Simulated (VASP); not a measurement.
Here is a VASP 6.6.1 calculation.

File POSCAR:

```
SrGa3
1.0
    4.3102470000      0.0000000000      0.0000000000
    0.0000000000      4.3102470000      0.0000000000
    0.0000000000      0.0000000000      4.3102470000
Sr Ga
1 3
Direct
    0.0000000000      0.0000000000      0.0000000000
    0.0000000000      0.5000000000      0.5000000000
    0.5000000000      0.0000000000      0.5000000000
    0.5000000000      0.5000000000      0.0000000000
```

Contents of INCAR.step1:

```
SYSTEM = SrGa3
PREC     = Accurate       ! precision mode
ENCUT    = 550            ! plane-wave cutoff, eV
ISMEAR   = -1             ! smearing method
SIGMA    = 0.1            ! smearing width, eV
LREAL    = .False.        ! projectors in reciprocal space
LASPH    = .True.         ! aspherical terms in the spheres
NELM     = 120            ! most SCF steps
NBANDS   = 32             ! bands
GGA      = PE             ! functional
ALGO     = Normal         ! electronic algorithm
EDIFF    = 1E-5           ! SCF threshold, eV
LWAVE    = .True.         ! write WAVECAR
LCHARG   = .False.        ! write CHGCAR
GGA_COMPAT= .False.
```

Contents of INCAR.step2:

```
SYSTEM = SrGa3
PREC     = Accurate       ! precision mode
ENCUT    = 550            ! plane-wave cutoff, eV
EDIFF    = 1E-6           ! SCF threshold, eV
ISMEAR   = -1             ! smearing method
SIGMA    = 0.1            ! smearing width, eV
LREAL    = .False.        ! projectors in reciprocal space
LASPH    = .True.         ! aspherical terms in the spheres
NELM     = 120            ! most SCF steps
ALGO     = Normal         ! electronic algorithm
ISIF     = 2              ! what is computed and relaxed
LWAVE    = .False.        ! write WAVECAR
LCHARG   = .False.        ! write CHGCAR
METAGGA  = R2SCAN         ! meta-GGA
LMIXTAU  = .True.       
NBANDS   = 32             ! bands
ISTART   = 1            
GGA_COMPAT= .False.
```

Contents of KPOINTS:

```
regular mesh
0
Gamma
  8 8 8
  0 0 0
```

Potentials or basis: VASP PAW PBE potentials, release 64 (Sr_sv, Ga_d).

The run is started by

```console
$ cat potpaw_PBE.64/Sr_sv/POTCAR potpaw_PBE.64/Ga_d/POTCAR > POTCAR
$ cp INCAR.step1 INCAR
$ mpirun -np 1 vasp_std > vasp.out
$ cp INCAR.step2 INCAR
$ mpirun -np 1 vasp_std > vasp.out
```

Problem. Estimate the band gap on the k mesh.

Solution. Zero (an odd number of electrons rules out a gap without spin polarisation).

Problem. Estimate the pressure.

Solution. 6.8 GPa.

Caveat: the cell stands under pressure; the PAW data sets were made with another functional, which shifts forces and pressure a little.

Cost: the r2SCAN single point behind this (4 atoms in its input) took 5 min (wall time) on one MPI rank of Intel Xeon (Emerald Rapids). The host was shared with other jobs, which can slow a run.
